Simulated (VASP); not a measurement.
# Sr4Er (R-3m) in VASP: notebook

Sr4Er is run at these levels: PBE; tasks: single point, relaxation of cell and atoms.

All numbers are computed with VASP 6.6.1; they aren't measurements. Logs are shortened: lines on timing, memory, paths and dates and some standing lists are left out, and cuts for length are marked.

**1. The cell of the first run**

Symmetry: R-3m, No. 166, trigonal system. Conventional cell: a = 6.325 Å, b = 6.325 Å, c = 12.175 Å, α = 90.00°, β = 90.00°, γ = 120.00°. Sr (site symmetry 2/m) has 2 Er at 2.73 Å and 6 Sr at 3.16 Å within 3.6 Å. Sr (site symmetry -3m) has 6 Sr at 3.16 Å and 6 Er at 4.18 Å within 4.2 Å. Within 3.6 Å of Er (site symmetry -3m) lie 6 Sr at 2.73 Å.

The cell was generated, and may not be a known phase.

**2. Single point, PBE**

INCAR

```
ALGO = Normal ; EDIFF = 1E-6
ENCUT = 500 ; GGA = PE
GGA_COMPAT = False ; ISIF = 2
ISMEAR = 0 ; LASPH = True
LCHARG = False ; LMAXMIX = 6
LREAL = False ; LWAVE = False
NBANDS = 32 ; NELM = 200
PREC = Accurate ; SIGMA = 0.1
```

KPOINTS

```
k-points
0
Gamma
  3 3 3
```

POSCAR

```
Sr4Er
1.0
    3.1625710300      1.8259112400      4.0582273700
   -3.1625710300      1.8259112400      4.0582273700
    0.0000000000     -3.6518224800      4.0582273700
Sr Er
4 1
Direct
    0.5000000000      0.5000000000      0.0000000000
    0.0000000000      0.5000000000      0.5000000000
    0.5000000000      0.0000000000      0.5000000000
    0.0000000000      0.0000000000      0.0000000000
    0.5000000000      0.5000000000      0.5000000000
```

Potentials or basis: VASP PAW PBE potentials, release 64 (Sr_sv, Er_3), 4f in core.

On the command line:

```console
> cat potpaw_PBE.64/Sr_sv/POTCAR potpaw_PBE.64/Er_3/POTCAR > POTCAR
> mpirun -np 1 vasp_std > vasp.out
```

OUTCAR:

```text
EDIFF = 1E-6
   ENCUT = 500
   GGA = PE
   ISIF = 2
   ISMEAR = 0
   LASPH = True
   LREAL = False
   NELM = 200
   PREC = Accurate

 ion  position               nearest neighbor table
   1  0.500  0.500  0.000-   5 2.73   5 2.73   4 3.16   4 3.16   3 3.16   3 3.16   2 3.16   2 3.16
                             3 4.45   2 4.45   3 4.45   2 4.45   4 4.45   4 4.45
   2  0.000  0.500  0.500-   5 2.73   5 2.73   3 3.16   3 3.16   4 3.16   1 3.16   4 3.16   1 3.16
                             4 4.45   1 4.45   4 4.45   1 4.45   3 4.45   3 4.45
   3  0.500  0.000  0.500-   5 2.73   5 2.73   2 3.16   2 3.16   1 3.16   4 3.16   1 3.16   4 3.16
                             1 4.45   1 4.45   4 4.45   4 4.45   2 4.45   2 4.45
   4  0.000  0.000  0.000-   1 3.16   1 3.16   2 3.16   2 3.16   3 3.16   3 3.16   5 4.18   5 4.18
                             5 4.18   5 4.18   5 4.18   5 4.18   2 4.45   3 4.45   3 4.45   2 4.45
   5  0.500  0.500  0.500-   2 2.73   3 2.73   3 2.73   2 2.73   1 2.73   1 2.73   4 4.18   4 4.18
                             4 4.18   4 4.18   4 4.18   4 4.18

  LATTYP: Found a trigonal (rhomboedric) cell.
 ALAT       =     5.4593971107
 COS(alpha) =     0.3288475140

  Lattice vectors:

 A1 = (   3.1625710300,   1.8259112400,   4.0582273700)
 A2 = (  -3.1625710300,   1.8259112400,   4.0582273700)
 A3 = (   0.0000000000,  -3.6518224800,   4.0582273700)

Analysis of symmetry for initial positions (statically):
=====================================================================
 Subroutine PRICEL returns:
 Original cell was already a primitive cell.

 Routine SETGRP: Setting up the symmetry group for a
 trigonal (rhombohedral) supercell.

 Subroutine GETGRP returns: Found 12 space group operations
 (whereof 12 operations were pure point group operations)
 out of a pool of 12 trial point group operations.

The static configuration has the point symmetry D_3d.

Analysis of symmetry for dynamics (positions and initial velocities):
=====================================================================
 Subroutine PRICEL returns:
 Original cell was already a primitive cell.

 Routine SETGRP: Setting up the symmetry group for a
 trigonal (rhombohedral) supercell.

 Subroutine GETGRP returns: Found 12 space group operations
 (whereof 12 operations were pure point group operations)
 out of a pool of 12 trial point group operations.

The dynamic configuration has the point symmetry D_3d.

 Subroutine INISYM returns: Found 12 space group operations
 (whereof 12 operations are pure point group operations),
[... 83 lines left out ...]
   EDIFF  = 0.1E-05   stopping-criterion for ELM
   LREAL  =      F    real-space projection
   EDIFFG = 0.1E-04   stopping-criterion for IOM
   NSW    =      0    number of steps for IOM
   IBRION =     -1    ionic relax: 0-MD 1-quasi-New 2-CG
   NFREE  =      0    steps in history (QN), initial steepest desc. (CG)
   ISIF   =      2    stress and relaxation
   ISYM   =      2    0-nonsym 1-usesym 2-fastsym
   POTIM  = 0.5000    time-step for ionic-motion
   TEBEG  =    0.0;   TEEND  =   0.0 temperature during run
   PSTRESS=    0.0 pullay stress
   NELECT =      49.0000    total number of electrons
   NUPDOWN=      -1.0000    fix difference up-down
   EMIN   =  10.00;   EMAX   =-10.00  energy-range for DOS
   EFERMI =   0.00;   METHOD = LEGACY
   ISMEAR =     0;   SIGMA  =   0.10  broadening in eV -4-tet -1-fermi 0-gaus
   EFERMI_NEDOS =   21; number of points for ismear=-14 and -15
   IALGO  =     38    algorithm
   IMIX   =      4    mixing-type and parameters
     AMIX     =   0.40;   BMIX     =  1.00
     AMIX_MAG =   1.60;   BMIX_MAG =  1.00
  volume/ion in A,a.u.               =      28.12       189.77
  Fermi-wavevector in a.u.,A,eV,Ry     =   1.152049  2.177057 18.057886  1.327217
  Thomas-Fermi vector in A             =   2.288703
   LORBIT       =      0    0 simple, 1 ext, 2 COOP (PROOUT), +10 PAW based schemes
   GGA     = PE    functional components
   LHFCALC =     F    Hartree Fock is set to
   AEXX    =    0.0000 exact exchange contribution
   IVDW    =     0    specifies the selected vdW correction
   LEPSILON=     F    determine dielectric tensor
   LRPA    =     F    only Hartree local field effects (RPA)
 non-spin polarized calculation
 Gauss-broadening in eV      SIGMA  =   0.10
  energy-cutoff  :      500.00
  volume of cell :      140.61
 maximum number of plane-waves:      3585
   NGX = 19   NGY = 19   NGZ = 19

 number of electron      48.9999999 magnetization

 Free energy of the ion-electron system (eV)
  ---------------------------------------------------
  ext. energy  EPLUGINS =         0.00000000
  ---------------------------------------------------
  free energy    TOTEN  =        -0.83022051 eV

  energy without entropy =       -0.80331649  energy(sigma->0) =       -0.81676850

 E-fermi :   3.8715     XC(G=0):  -9.6604

 val. band max:        3.7995988734   @ k =   0.3333   0.3333   0.3333
 cond. band min:       3.8944274389   @ k =   0.0000   0.0000   0.0000
 fundamental gap:      0.0948285655
 Fermi energy:         3.8714960240

 k-point     1 :       0.0000    0.0000    0.0000
  band No.  band energies     occupation
      1     -32.0306      2.00000
      2     -31.7021      2.00000
      3     -31.5395      2.00000
      4     -31.5395      2.00000
      5     -21.3837      2.00000
      6     -20.8492      2.00000
[... 199 lines left out ...]
     31       5.9734      0.00000
     32       6.0437      0.00000

------------------------ aborting loop because EDIFF is reached ----------------------------------------

  FORCE on cell =-STRESS in cart. coord.  units (eV):
  Direction    XX          YY          ZZ          XY          YZ          ZX
  --------------------------------------------------------------------------------------
  -------------------------------------------------------------------------------------
  Total       24.3785023     24.3785024     11.4179927      0.0000000      0.0000000      0.0000000
  in kB      277.7857908    277.7857921    130.1046349      0.0000000      0.0000000      0.0000000
  external PRESSURE =     228.5587392 kB  Pullay stress =       0.0000000 kB

 VOLUME and BASIS-vectors are now :
 -----------------------------------------------------------------------------
  energy-cutoff  :      500.00
  volume of cell :      140.61
      direct lattice vectors                 reciprocal lattice vectors
     3.162571030  1.825911240  4.058227370     0.158099216  0.091278625  0.082137668
    -3.162571030  1.825911240  4.058227370    -0.158099216  0.091278625  0.082137668
     0.000000000 -3.651822480  4.058227370     0.000000000 -0.182557249  0.082137668

 POSITION                                       TOTAL-FORCE (eV/Angst)
 -----------------------------------------------------------------------------------
      0.00000      1.82591      4.05823        -0.000000      0.000000     -0.000000
     -1.58129     -0.91296      4.05823         0.000000      0.000000      0.000000
      1.58129     -0.91296      4.05823         0.000000      0.000000     -0.000000
      0.00000      0.00000      0.00000         0.000000     -0.000000     -0.000000
      0.00000      0.00000      6.08734        -0.000000      0.000000     -0.000000
 -----------------------------------------------------------------------------------
    total drift:                               -0.000000      0.000000     -0.000000

  FREE ENERGIE OF THE ION-ELECTRON SYSTEM (eV)
  ---------------------------------------------------
  free  energy   TOTEN  =        -0.8302205095 eV

  energy  without entropy=       -0.8033164866  energy(sigma->0) =       -0.81676850
```

OSZICAR:

```text
N       E                     dE             d eps       ncg     rms          rms(c)
DAV:   1     0.340959983327E+03    0.34096E+03   -0.22763E+04   576   0.142E+03
DAV:   2     0.200911442970E+02   -0.32087E+03   -0.31029E+03   640   0.438E+02
DAV:   3    -0.525998280359E+00   -0.20617E+02   -0.19863E+02   696   0.858E+01
DAV:   4    -0.272801603686E+01   -0.22020E+01   -0.21632E+01   760   0.183E+01
DAV:   5    -0.281942381012E+01   -0.91408E-01   -0.91173E-01   496   0.420E+00    0.432E+01
DAV:   6    -0.107802304777E+01    0.17414E+01   -0.93578E+00   688   0.171E+01    0.257E+01
DAV:   7    -0.886646335157E+00    0.19138E+00   -0.22592E+00   624   0.905E+00    0.103E+01
DAV:   8    -0.829284261357E+00    0.57362E-01   -0.47156E-01   696   0.299E+00    0.194E+00
DAV:   9    -0.830209936158E+00   -0.92567E-03   -0.33169E-02   544   0.950E-01    0.543E-01
DAV:  10    -0.830312126803E+00   -0.10219E-03   -0.30642E-03   640   0.360E-01    0.213E-01
DAV:  11    -0.830217567338E+00    0.94559E-04   -0.51248E-04   624   0.141E-01    0.666E-02
DAV:  12    -0.830221593063E+00   -0.40257E-05   -0.73422E-05   600   0.438E-02    0.257E-02
DAV:  13    -0.830219732962E+00    0.18601E-05   -0.10196E-05   560   0.186E-02    0.693E-03
DAV:  14    -0.830220509468E+00   -0.77651E-06   -0.61787E-07   336   0.956E-03
   1 F= -.83022051E+00 E0= -.81676850E+00  d E =-.269040E-01
```

It took 15 s on 1 thread of Intel Xeon 6975P-C (Granite Rapids), shared host; peak memory 0.24 GiB.

What came out:

```
Free energy            : -0.8302 eV
Pressure               : 22.9 GPa
Band gap on the k mesh : zero (an odd number of electrons rules out a gap without spin polarisation)
```

Stress tensor (GPa, compression positive):
```
27.78  0.00  0.00
 0.00 27.78  0.00
 0.00  0.00 13.01
```

Caveat: the k points lie up to 0.42 Å⁻¹ apart, too coarse for converged energies and pressures of a metal; spin-orbit coupling is left out, which moves the levels of the heavy elements; the 4f electrons are frozen in the core, so they carry no moment and show no levels. Spin polarisation is off, so any magnetic state and its effect on volume and gap are missing.

**3. Single point, PBE**

This run uses another cell than the first one, of 56.05 Å³/atom.

INCAR

```
SYSTEM = Sr4Er
PREC = Accurate
ENCUT = 500
EDIFF = 1E-6
ISMEAR = 0
SIGMA = 0.1
LREAL = .FALSE.
LASPH = .TRUE.
NELM = 200
ALGO = Normal
ISIF = 2
LWAVE = .FALSE.
LCHARG = .FALSE.
GGA = PE
NBANDS = 32
GGA_COMPAT = .FALSE.
LMAXMIX = 6
```

KPOINTS

```
Automatic mesh
0
G
  3 3 3
  0 0 0
```

Edit POSCAR of step 2 so:

```diff
@@ -2,5 +2,5 @@
 1.0
-    3.1625710300      1.8259112400      4.0582273700
-   -3.1625710300      1.8259112400      4.0582273700
-    0.0000000000     -3.6518224800      4.0582273700
+    4.4671800196      2.5791275868      4.0540297891
+   -4.4671800196      2.5791275868      4.0540297891
+    0.0000000000     -5.1582551737      4.0540297891
 Sr Er
```

Potentials or basis: VASP PAW PBE potentials, release 64 (Sr_sv, Er_3), 4f in core.

On the command line:

```console
> cat potpaw_PBE.64/Sr_sv/POTCAR potpaw_PBE.64/Er_3/POTCAR > POTCAR
> mpirun -np 1 vasp_std > vasp.out
```

Run time: 25 s. Hardware: 1 thread of Intel Xeon 6975P-C (Granite Rapids), shared host; peak memory 0.33 GiB.

Results (log left out):

```
Free energy            : -8.1256 eV
Pressure               : 0.0 GPa
Band gap on the k mesh : zero (an odd number of electrons rules out a gap without spin polarisation)
```

Levels at points of the mesh, in eV from the Fermi level:
| k point | band 21 | band 22 | band 23 | band 24 | band 25 | band 26 | band 27 | band 28 |
| --- | --- | --- | --- | --- | --- | --- | --- | --- |
| (0.00, 0.00, 0.00) | -0.84 | -0.31 | -0.31 | -0.26 | -0.26 | -0.24 | 0.76 | 0.76 |

Caveat: spin-orbit coupling is left out, which moves the levels of the heavy elements; the 4f electrons are frozen in the core, so they carry no moment and show no levels. Spin polarisation is off, so any magnetic state and its effect on volume and gap are missing.

(Part 1 of 2 ends here.)

The gap in the log of VASP goes by the Fermi energy; the results here count the filled bands.